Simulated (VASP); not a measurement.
A run of VASP 6.6.1 is set up as follows.

INCAR

```
SYSTEM = Si
ALGO = Fast ; EDIFF = 1E-6
ENCUT = 520 ; GGA = CA
ISIF = 2 ; ISMEAR = 0
LASPH = .TRUE. ; LCHARG = .TRUE.
LELF = .TRUE. ; LREAL = .FALSE.
LVHAR = .TRUE. ; LWAVE = .FALSE.
NBANDS = 26 ; NELM = 60
PREC = Accurate ; SIGMA = 0.15
```

Contents of KPOINTS:

```
k-points
0
G
  8 8 8
  0 0 0
```

POSCAR

```
Si
1.0
   -3.1851837070      3.1851837070      3.2344391252
    3.1851837070     -3.1851837070      3.2344391252
    3.1851837070      3.1851837070     -3.2344391252
Si
8
Direct
    0.2044837085      0.2044837085      0.2044837085
    0.5000000000      0.0000000000      0.2955162915
    0.2955162915      0.5000000000      0.0000000000
    0.0000000000      0.2955162915      0.5000000000
    0.7955162915      0.7955162915      0.7955162915
    0.5000000000      0.0000000000      0.7044837085
    0.7044837085      0.5000000000      0.0000000000
    0.0000000000      0.7044837085      0.5000000000
```

Potentials or basis: VASP PAW LDA potentials, release 64 (Si).

The run is started by

```sh
$ cat potpaw_LDA.64/Si/POTCAR > POTCAR
$ mpirun -np 1 vasp_std > vasp.out
```

**Question.** What does it give for the pressure?

**Answer.** 9.5 GPa.

**Question.** What does it give for the band gap on the k mesh?

**Answer.** Zero (bands 16 and 17 overlap by 0.31 eV).

**Question.** Estimate the largest force.

**Answer.** 0.413 eV/Å.

Stress tensor (GPa, compression positive):
```
10.34  0.00  0.00
 0.00 10.34  0.00
 0.00  0.00  7.69
```

Caveat: the cell differs from its parent crystal (strain -0.030 along x and y, -0.015 along z); the cell stands under pressure; semilocal functionals underestimate gaps, and a narrow one can read as zero.

Time and hardware: the LDA single point behind this (8 atoms in its input) took 4.2 min (wall time) on one MPI rank of virtual AMD Turin. The host was shared with other jobs, which can slow a run.
